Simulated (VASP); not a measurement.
Write the native input for VASP 6.6.1 that does the following.

```yaml
Task: single point
Functional: PBEsol
Potentials_or_basis: VASP PAW PBE potentials, release 64 (Al, Pd)
Cutoff: 520 eV
k_mesh: 4 × 4 × 4
Occupations: methfessel-paxton, width 0.1 eV
Spin: no spin polarisation
Dipole_correction: no
Further_INCAR_settings: ALGO = Normal; EDIFF = 1e-06; NBANDS = 18
```

The structure of Al3Pd lies in POSCAR:

```
Al3Pd
1.0
    3.9087729903      0.0268646257     -0.0140433278
    0.0268646257      3.9243488639      0.0067512147
   -0.0140433278      0.0067512147      3.9542485312
Al Pd
3 1
Direct
    0.9833800000      0.4810900000      0.4730200000
    0.4706800000      0.9964500000      0.5086200000
    0.5171300000      0.5560800000      0.9528100000
    0.0111900000      0.9991600000      0.0361700000
```

These files were run (other wordings do the same):

INCAR

```
PREC = Accurate ; ENCUT = 520
EDIFF = 1E-6 ; ISMEAR = 1
SIGMA = 0.1 ; LREAL = False
LASPH = True ; NELM = 100
ALGO = Normal ; ISIF = 2
LWAVE = False ; LCHARG = True
GGA = PS ; LELF = True
LVHAR = True ; NBANDS = 18
```

KPOINTS

```
regular mesh
0
Gamma
  4 4 4
```

Potentials or basis: VASP PAW PBE potentials, release 64 (Al, Pd).

The run is started by

```sh
$ cat potpaw_PBE.64/Al/POTCAR potpaw_PBE.64/Pd/POTCAR > POTCAR
$ mpirun -np 1 vasp_std > vasp.out
```

Results of the run:

| Item | Value |
| --- | --- |
| Pressure | 3.3 GPa |
| Largest force | 1.721 eV/Å |

Caveat: the k points lie up to 0.40 Å⁻¹ apart; the PAW data sets were made with another functional, which shifts forces and pressure a little.

It took 51 s on 1 thread of Intel Xeon 8259CL, with other jobs on the host, peak memory 0.19 GiB.
